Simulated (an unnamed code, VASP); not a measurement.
**Zn in VASP and in the unnamed code**

Contents of INCAR:

```
SYSTEM = Zn
  PREC = Accurate
  ENCUT = 520
  EDIFF = 1E-8
  ISMEAR = -1
  SIGMA = 0.05
  LREAL = .False.
  LASPH = .True.
  NELM = 80
  ALGO = Normal
  ISIF = 2
  LWAVE = .False.
  LCHARG = .False.
  GGA = CA
  LEFG = .True.
  NBANDS = 19
```

File KPOINTS:

```
Automatic mesh
0
Gamma
  12 12 7
  0 0 0
```

File POSCAR:

```
Zn
1.0
    2.7850770257      0.0000000000      0.0000000000
   -1.3925385129      2.4119474558      0.0000000000
    0.0000000000      0.0000000000      4.5118247817
Zn
2
Direct
    0.2533333333      0.6266666667      0.1900000000
    0.7466666667      0.3733333333      0.8100000000
```

Input for the unnamed code:

```yaml
crystal:
  lattice:
    - [2.7850770257, 0.0, 0.0]
    - [-1.3925385129, 2.4119474558, 0.0]
    - [0.0, 0.0, 4.5118247817]
  atoms:
    - { symbol: Zn, position: [0.2533333333, 0.6266666667, 0.19] }
    - { symbol: Zn, position: [0.7466666667, 0.3733333333, 0.81] }
kpoints:
  mp_grid: { grid: [12, 12, 7] }
scf:
  occupations: { method: fermi_dirac, width: 0.05 }
hamiltonian:
  xc: lda
  pseudopotentials: { kind: paw }
output:
  forces: true
  stress: true
  eigenvalues: true
  efg: { contact_densities: true }
  populations: true
  write_density: true
  write_potential: true
  elf: true
  volumetric_format: npy
```

Change from the starting cell: shortest bond scaled by 0.76, PAW files.

Alike in both runs: task electric field gradients; functional LDA; k mesh 12 × 12 × 7; occupations fermi-dirac, width 0.05 eV; no spin polarisation.

```csv
,VASP,unnamed code
version,VASP 6.6.1,unnamed code
potentials or method,"VASP PAW LDA potentials, release 64 (Zn)","PAW with the unnamed code's default frozen-core files, scalar-relativistic"
plane-wave cutoff (eV),520,420
valence electrons in the cell,24,24
```

|  | VASP | unnamed code | unnamed code less VASP |
| --- | --- | --- | --- |
| pressure (GPa) | 7.0 | 6.2 | -0.79 |
| traceless stress, the component that is largest in VASP (GPa) | 11.95 | 11.64 | -0.316 |
| rms of the force components (eV/Å) | 2.190 | 2.125 | -0.0651 |
| size of Vzz on the site where it differs most (V/Å²) | 24.5 | 18.5 | -5.99 |

LDA's correlation is that of Perdew and Zunger in VASP and of Perdew and Wang (1992) in the unnamed code. Atom by atom the forces differ by 0.065 eV/Å (rms over components).

Time and hardware:

- unnamed code: 11 s of wall time on 1 thread of an Arm Neoverse V1, started by `dft run input.yaml --threads 1 --pin off --max-ram 2048MiB --backend cpu --events-out ev --progress --plain --runs-dir out`.

Each time is that of a single run on a host shared with other jobs, which can slow it. A time includes anything else that the run computed. The unnamed code was a development build.
